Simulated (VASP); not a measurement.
A run of VASP 6.6.1 is set up as follows.

Contents of INCAR:

```
ALGO = Normal ; DIPOL = 0.5 0.5 0.285
EDIFF = 1E-6 ; ENCUT = 400
GGA = PS ; GGA_COMPAT = F
IDIPOL = 3 ; ISIF = 2
ISMEAR = 0 ; IVDW = 13
LASPH = T ; LCHARG = F
LDIPOL = T ; LREAL = F
LWAVE = F ; NBANDS = 20
NELM = 120 ; NELMDL = -8
PREC = Accurate ; SIGMA = 0.03
```

Contents of KPOINTS:

```
k-points
0
Gamma
  12 12 1
```

POSCAR

```
MoS2
1.0
    3.1251697748      0.0000000000      0.0000000000
   -1.5625848874      2.7064764161      0.0000000000
    0.0000000000      0.0000000000     30.0399999981
S Mo
2 1
Direct
    0.6666666667      0.3333333333      0.2329752655
    0.6666666667      0.3333333333      0.3369315255
    0.3333333333      0.6666666667      0.2849533955
```

Potentials or basis: VASP PAW PBE potentials, release 64 (S, Mo_sv).

The run is started by

```sh
$ cat potpaw_PBE.64/S/POTCAR potpaw_PBE.64/Mo_sv/POTCAR > POTCAR
$ mpirun -np 1 vasp_std > vasp.out
```

(1) Estimate the band gap on the k mesh.

(2) Estimate the dispersion energy per atom.

Answers

(1) 1.87 eV.

(2) -0.171 eV.

The PBEsol+D4 single point behind this (3 atoms in its input) took 88 s on one MPI rank of Intel Xeon 8481C. The host was shared with other jobs, which can slow a run.
